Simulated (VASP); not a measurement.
# Al16H in VASP: relaxation of the atoms with PBE

Aim: the relaxation of the atoms of Al16H with PBE.

All numbers are computed with VASP 6.6.1; they aren't measurements. Logs are shortened: lines on timing, memory, paths and dates and some standing lists are left out, and cuts for length are marked.

### 1 The cell of the first run

The cell holds a slab with vacuum, 17 atoms: a = 5.714 Å, b = 8.080 Å, c = 19.743 Å, α = 90.00°, β = 90.00°, γ = 90.00°.

### 2 Relaxation of the atoms, PBE

File INCAR:

```
SYSTEM = Al16H
PREC = Accurate
ENCUT = 520
EDIFF = 1E-7
ISMEAR = 0
SIGMA = 0.1
LREAL = Auto
LASPH = .True.
NELM = 80
ALGO = Fast
ISIF = 2
LWAVE = .False.
LCHARG = .False.
LDIPOL = .True.
IDIPOL = 3
DIPOL = 0.5 0.5 0.319
GGA = PE
IBRION = 2
NSW = 36
EDIFFG = -0.025
```

File KPOINTS:

```
Automatic mesh
0
Gamma
  5 4 1
  0 0 0
```

File POSCAR:

```
Al16H
1.0
    5.7135165839      0.0000000000      0.0000000000
    0.0000000000      8.0801326418      0.0000000000
    0.0000000000      0.0000000000     19.7432786746
Al H
16 1
Selective dynamics
Direct
    0.2500000000      0.2500000000      0.2026005947  F F F
    0.2500000000      0.7500000000      0.2026005947  F F F
    0.7500000000      0.2500000000      0.2026005947  F F F
    0.7500000000      0.7500000000      0.2026005947  F F F
    0.0000000000      0.0000000000      0.2749482108  F F F
    0.0000000000      0.5000000000      0.2749482108  F F F
    0.5000000000      0.0000000000      0.2749482108  F F F
    0.5000000000      0.5000000000      0.2749482108  F F F
    0.2500000000      0.2500000000      0.3495466417  F F F
    0.2500000000      0.7500000000      0.3495466417  F F F
    0.7500000000      0.2500000000      0.3495466417  F F F
    0.7500000000      0.7500000000      0.3495466417  F F F
    0.0000000000      0.0000000000      0.4175232904  F F F
    0.0000000000      0.5000000000      0.4175232904  F F F
    0.5000000000      0.0000000000      0.4175232904  F F F
    0.5000000000      0.5000000000      0.4175232904  F F F
    0.2500000000      0.1666666667      0.4457335556  F F T
```

Potentials or basis: VASP PAW PBE potentials, release 64 (Al, H).

The run is started by

```bash
> cat potpaw_PBE.64/Al/POTCAR potpaw_PBE.64/H/POTCAR > POTCAR
> mpirun -np 1 vasp_std > vasp.out
```

OUTCAR:

```text
SYSTEM = Al16H
   PREC = Accurate
   ENCUT = 520
   EDIFF = 1E-7
   ISMEAR = 0
   LREAL = Auto
   LASPH = .True.
   NELM = 80
   ISIF = 2
   GGA = PE
   IBRION = 2
   NSW = 36
   EDIFFG = -0.025

 ion  position               nearest neighbor table
   1  0.250  0.250  0.203-   3 2.86   3 2.86   6 2.86   7 2.86   8 2.86   5 2.86   9 2.90
   2  0.250  0.750  0.203-   4 2.86   4 2.86   6 2.86   7 2.86   8 2.86   5 2.86  10 2.90
   3  0.750  0.250  0.203-   1 2.86   1 2.86   6 2.86   7 2.86   8 2.86   5 2.86  11 2.90
   4  0.750  0.750  0.203-   2 2.86   2 2.86   6 2.86   7 2.86   8 2.86   5 2.86  12 2.90
   5  0.000  0.000  0.275-  13 2.81   7 2.86   7 2.86   4 2.86   1 2.86   2 2.86   3 2.86  11 2.88
                            12 2.88   9 2.88  10 2.88
   6  0.000  0.500  0.275-  14 2.81   8 2.86   8 2.86   4 2.86   1 2.86   2 2.86   3 2.86  11 2.88
                            12 2.88   9 2.88  10 2.88
   7  0.500  0.000  0.275-  15 2.81   5 2.86   5 2.86   4 2.86   1 2.86   2 2.86   3 2.86  11 2.88
                            12 2.88   9 2.88  10 2.88
   8  0.500  0.500  0.275-  16 2.81   6 2.86   6 2.86   4 2.86   1 2.86   2 2.86   3 2.86  11 2.88
                            12 2.88   9 2.88  10 2.88
   9  0.250  0.250  0.350-  17 2.01  14 2.81  15 2.81  16 2.81  13 2.81  11 2.86  11 2.86   8 2.88
                             5 2.88   6 2.88   7 2.88   1 2.90
  10  0.250  0.750  0.350-  13 2.81  14 2.81  15 2.81  16 2.81  12 2.86  12 2.86   7 2.88   8 2.88
                             5 2.88   6 2.88   2 2.90
  11  0.750  0.250  0.350-  13 2.81  14 2.81  15 2.81  16 2.81   9 2.86   9 2.86   7 2.88   8 2.88
                             5 2.88   6 2.88   3 2.90
  12  0.750  0.750  0.350-  13 2.81  14 2.81  15 2.81  16 2.81  10 2.86  10 2.86   7 2.88   8 2.88
                             5 2.88   6 2.88   4 2.90
  13  0.000  0.000  0.418-  17 2.04  10 2.81  11 2.81  12 2.81   9 2.81   5 2.81  15 2.86  15 2.86

  14  0.000  0.500  0.418-   9 2.81  10 2.81  11 2.81  12 2.81   6 2.81  16 2.86  16 2.86
  15  0.500  0.000  0.418-  17 2.04  10 2.81  11 2.81  12 2.81   9 2.81   7 2.81  13 2.86  13 2.86

  16  0.500  0.500  0.418-   9 2.81  10 2.81  11 2.81  12 2.81   8 2.81  14 2.86  14 2.86
  17  0.250  0.167  0.446-   9 2.01  13 2.04  15 2.04

  LATTYP: Found a simple orthorhombic cell.
 ALAT       =     5.7135165839
 B/A-ratio  =     1.4142135624
 C/A-ratio  =     3.4555388760

  Lattice vectors:

 A1 = (   5.7135165839,   0.0000000000,   0.0000000000)
 A2 = (   0.0000000000,   8.0801326418,   0.0000000000)
 A3 = (   0.0000000000,   0.0000000000,  19.7432786746)

Analysis of symmetry for initial positions (statically):
=====================================================================
 Subroutine PRICEL returns:
 Original cell was already a primitive cell.

 Routine SETGRP: Setting up the symmetry group for a
 simple orthorhombic supercell.

 Subroutine GETGRP returns: Found  2 space group operations
 (whereof  1 operations were pure point group operations)
 out of a pool of  8 trial point group operations.

The static configuration has the point symmetry C_1 .
 The point group associated with its full space group is C_1h.

Analysis of symmetry for dynamics (positions and initial velocities):
=====================================================================
 Subroutine PRICEL returns:
 Original cell was already a primitive cell.

 Routine SETGRP: Setting up the symmetry group for a
 simple orthorhombic supercell.

 Subroutine GETGRP returns: Found  2 space group operations
 (whereof  1 operations were pure point group operations)
 out of a pool of  8 trial point group operations.

The dynamic configuration has the point symmetry C_1 .
 The point group associated with its full space group is C_1h.

Analysis of constrained symmetry for selective dynamics:
=====================================================================
 Subroutine PRICEL returns:
 Original cell was already a primitive cell.

 Routine SETGRP: Setting up the symmetry group for a
 simple orthorhombic supercell.

 Subroutine GETGRP returns: Found  2 space group operations
 (whereof  1 operations were pure point group operations)
 out of a pool of  8 trial point group operations.

The constrained configuration has the point symmetry C_1 .
 The point group associated with its full space group is C_1h.

 Subroutine INISYM returns: Found  2 space group operations
 (whereof  1 operations are pure point group operations),
 and found     1 'primitive' translations

----------------------------------------------------------------------------------------

                                     Primitive cell

  volume of cell :     911.4676

  direct lattice vectors                    reciprocal lattice vectors
     5.713516584  0.000000000  0.000000000     0.175023558  0.000000000  0.000000000
     0.000000000  8.080132642  0.000000000     0.000000000  0.123760345  0.000000000
     0.000000000  0.000000000 19.743278675     0.000000000  0.000000000  0.050650149
[... 64 lines left out ...]
 Subroutine IBZKPT returns following result:
 ===========================================

 Found      9 irreducible k-points:

 Following reciprocal coordinates:
            Coordinates               Weight
  0.000000  0.000000  0.000000      1.000000
  0.200000  0.000000  0.000000      2.000000
  0.400000  0.000000  0.000000      2.000000
  0.000000  0.250000  0.000000      2.000000
  0.200000  0.250000  0.000000      4.000000
  0.400000  0.250000  0.000000      4.000000
  0.000000  0.500000  0.000000      1.000000
  0.200000  0.500000  0.000000      2.000000
  0.400000  0.500000  0.000000      2.000000
   k-points           NKPTS =      9   k-points in BZ     NKDIM =      9   number of bands    NBANDS=     33
   number of dos      NEDOS =    301   number of ions     NIONS =     17
   total plane-waves  NPLWV = 378000
   dimension x,y,z NGX =    42 NGY =   60 NGZ =  150
   dimension x,y,z NGXF=    84 NGYF=  120 NGZF=  300
   ions per type =              16   1
   NGX,Y,Z   is equivalent  to a cutoff of  12.22, 12.34, 12.63 a.u.
   NGXF,Y,Z  is equivalent  to a cutoff of  24.44, 24.69, 25.26 a.u.
 SYSTEM =  Al16H
   PREC   = accura    normal or accurate (medium, high low for compatibility)
   ISTART =      0    job   : 0-new  1-cont  2-samecut
   ICHARG =      2    charge: 1-file 2-atom 10-const
   ISPIN  =      1    spin polarized calculation?
   LNONCOLLINEAR =      F non collinear calculations
   LSORBIT =      F    spin-orbit coupling
   LASPH  =      T    aspherical Exc in radial PAW
   ENCUT  =  520.0 eV  38.22 Ry    6.18 a.u.  10.62 15.02 36.71*2*pi/ulx,y,z
   NELM   =     80;   NELMIN=  2; NELMDL= -5     # of ELM steps
   EDIFF  = 0.1E-06   stopping-criterion for ELM
   LREAL  =      T    real-space projection
   EDIFFG = -.3E-01   stopping-criterion for IOM
   NSW    =     36    number of steps for IOM
   IBRION =      2    ionic relax: 0-MD 1-quasi-New 2-CG
   NFREE  =      1    steps in history (QN), initial steepest desc. (CG)
   ISIF   =      2    stress and relaxation
   ISYM   =      2    0-nonsym 1-usesym 2-fastsym
   POTIM  = 0.5000    time-step for ionic-motion
   TEBEG  =    0.0;   TEEND  =   0.0 temperature during run
   PSTRESS=    0.0 pullay stress
   NELECT =      49.0000    total number of electrons
   NUPDOWN=      -1.0000    fix difference up-down
   EMIN   =  10.00;   EMAX   =-10.00  energy-range for DOS
   EFERMI =   0.00;   METHOD = LEGACY
   ISMEAR =     0;   SIGMA  =   0.10  broadening in eV -4-tet -1-fermi 0-gaus
   EFERMI_NEDOS =   21; number of points for ismear=-14 and -15
   IALGO  =     68    algorithm
   IMIX   =      4    mixing-type and parameters
     AMIX     =   0.40;   BMIX     =  1.00
     AMIX_MAG =   1.60;   BMIX_MAG =  1.00
  volume/ion in A,a.u.               =      53.62       361.82
  Fermi-wavevector in a.u.,A,eV,Ry     =   0.617864  1.167594  5.194110  0.381756
  Thomas-Fermi vector in A             =   1.676102
   LORBIT       =      0    0 simple, 1 ext, 2 COOP (PROOUT), +10 PAW based schemes
   GGA     = PE    functional components
   LHFCALC =     F    Hartree Fock is set to
   AEXX    =    0.0000 exact exchange contribution
   IVDW    =     0    specifies the selected vdW correction
   LEPSILON=     F    determine dielectric tensor
   LRPA    =     F    only Hartree local field effects (RPA)
 conjugate gradient relaxation of ions
 non-spin polarized calculation
 RMM-DIIS sequential band-by-band and
 Gauss-broadening in eV      SIGMA  =   0.10
  energy-cutoff  :      520.00
  volume of cell :      911.47
 maximum number of plane-waves:     24626
   NGX = 21   NGY = 31   NGZ = 73

 dipolmoment           0.000000      0.000000      0.003276 electrons x Angstroem

--------------------------------------- Ionic step        1  -------------------------------------------

 number of electron      48.9999998 magnetization

 Free energy of the ion-electron system (eV)
  ---------------------------------------------------
  ext. energy  EPLUGINS =         0.00000000
  ---------------------------------------------------
  free energy    TOTEN  =       -57.51171143 eV

  energy without entropy =      -57.46983533  energy(sigma->0) =      -57.49077338

------------------------ aborting loop because EDIFF is reached ----------------------------------------

  FORCE on cell =-STRESS in cart. coord.  units (eV):
  Direction    XX          YY          ZZ          XY          YZ          ZX
  --------------------------------------------------------------------------------------
  -------------------------------------------------------------------------------------
  Total      -10.9171898     -3.3870287     -2.4014162      0.0000000     -0.6233109      0.0000000
  in kB      -19.1902302     -5.9537172     -4.2212081      0.0000000     -1.0956556      0.0000000
  external PRESSURE =      -9.7883852 kB  Pullay stress =       0.0000000 kB
[... 142 lines left out ...]
 number of electron      48.9999998 magnetization

------------------------ aborting loop because EDIFF is reached ----------------------------------------

 vacuum level on the upper side and lower side of the slab       (xc-potential included)        -0.033         0.002

  FORCE on cell =-STRESS in cart. coord.  units (eV):
  Direction    XX          YY          ZZ          XY          YZ          ZX
  --------------------------------------------------------------------------------------
  -------------------------------------------------------------------------------------
  Total      -10.3730977     -2.9907030     -1.6010412      0.0000000     -0.6420949      0.0000000
  in kB      -18.2338255     -5.2570561     -2.8143094      0.0000000     -1.1286741      0.0000000
  external PRESSURE =      -8.7683970 kB  Pullay stress =       0.0000000 kB
[... 38 lines left out ...]
--------------------------------------- Ionic step        5  -------------------------------------------

 number of electron      48.9999998 magnetization

 dipolmoment           0.000000      0.000000     -0.009170 electrons x Angstroem

 Free energy of the ion-electron system (eV)
  ---------------------------------------------------
  ext. energy  EPLUGINS =         0.00000000
  ---------------------------------------------------
  free energy    TOTEN  =       -57.56111339 eV

  energy without entropy =      -57.51990106  energy(sigma->0) =      -57.54050722

 E-fermi :  -0.4797     XC(G=0):  -4.0197

 val. band max:       -0.4820382021   @ k =   0.4000   0.2500   0.0000
 cond. band min:      -0.4746607013   @ k =   0.4000   0.0000   0.0000
 fundamental gap:      0.0073775008
 Fermi energy:        -0.4797079292

 k-point     1 :       0.0000    0.0000    0.0000
  band No.  band energies     occupation
      1     -10.8026      2.00000
      2      -8.9151      2.00000
      3      -8.4929      2.00000
      4      -8.3627      2.00000
      5      -6.8913      2.00000
      6      -6.2998      2.00000
[... 313 lines left out ...]
     32       1.3867      0.00000
     33       1.8233      0.00000

------------------------ aborting loop because EDIFF is reached ----------------------------------------

 vacuum level on the upper side and lower side of the slab       (xc-potential included)        -0.063        -0.022

  FORCE on cell =-STRESS in cart. coord.  units (eV):
  Direction    XX          YY          ZZ          XY          YZ          ZX
  --------------------------------------------------------------------------------------
  -------------------------------------------------------------------------------------
  Total      -10.4190202     -3.0341688     -1.7082554      0.0000000     -0.6266504      0.0000000
  in kB      -18.3145479     -5.3334602     -3.0027705      0.0000000     -1.1015257      0.0000000
  external PRESSURE =      -8.8835929 kB  Pullay stress =       0.0000000 kB
[... 32 lines left out ...]
  FREE ENERGIE OF THE ION-ELECTRON SYSTEM (eV)
  ---------------------------------------------------
  free  energy   TOTEN  =       -57.5611133879 eV

  energy  without entropy=      -57.5199010607  energy(sigma->0) =      -57.54050722

 reached required accuracy - stopping structural energy minimisation

 vacuum level on the upper side and lower side of the slab         3.519         3.560
```

Run time: 30 min. Hardware: 1 thread of Oxide Virtual Turin-like, shared host; peak memory 0.88 GiB.

What came out:

```yaml
Free_energy: -57.5611 eV
Energy_gained_by_relaxing: 2.9 meV/atom
Ionic_steps: 5
Band_gap_on_the_k_mesh: zero (an odd number of electrons rules out a gap without spin polarisation)
```

The path:
| step | energy change (eV) | largest force on free atoms (eV/Å) | pressure (GPa) |
| --- | --- | --- | --- |
| 1 | 0.0000 | 0.4450 | -0.98 |
| 2 | -0.0092 | 0.4108 | -0.97 |
| 3 | -0.0319 | 0.2909 | -0.94 |
| 4 | -0.0490 | 0.0547 | -0.88 |
| 5 | -0.0494 | 0.0120 | -0.89 |

Final structure:
```
Al H
1.0
     5.71352    0.00000    0.00000
     0.00000    8.08013    0.00000
     0.00000    0.00000   19.74328
Al H
16 1
Direct
  0.25000 0.25000 0.20260
  0.25000 0.75000 0.20260
  0.75000 0.25000 0.20260
  0.75000 0.75000 0.20260
  0.00000 0.00000 0.27495
  0.00000 0.50000 0.27495
  0.50000 0.00000 0.27495
  0.50000 0.50000 0.27495
  0.25000 0.25000 0.34955
  0.25000 0.75000 0.34955
  0.75000 0.25000 0.34955
  0.75000 0.75000 0.34955
  0.00000 0.00000 0.41752
  0.00000 0.50000 0.41752
  0.50000 0.00000 0.41752
  0.50000 0.50000 0.41752
  0.25000 0.16667 0.43589
```
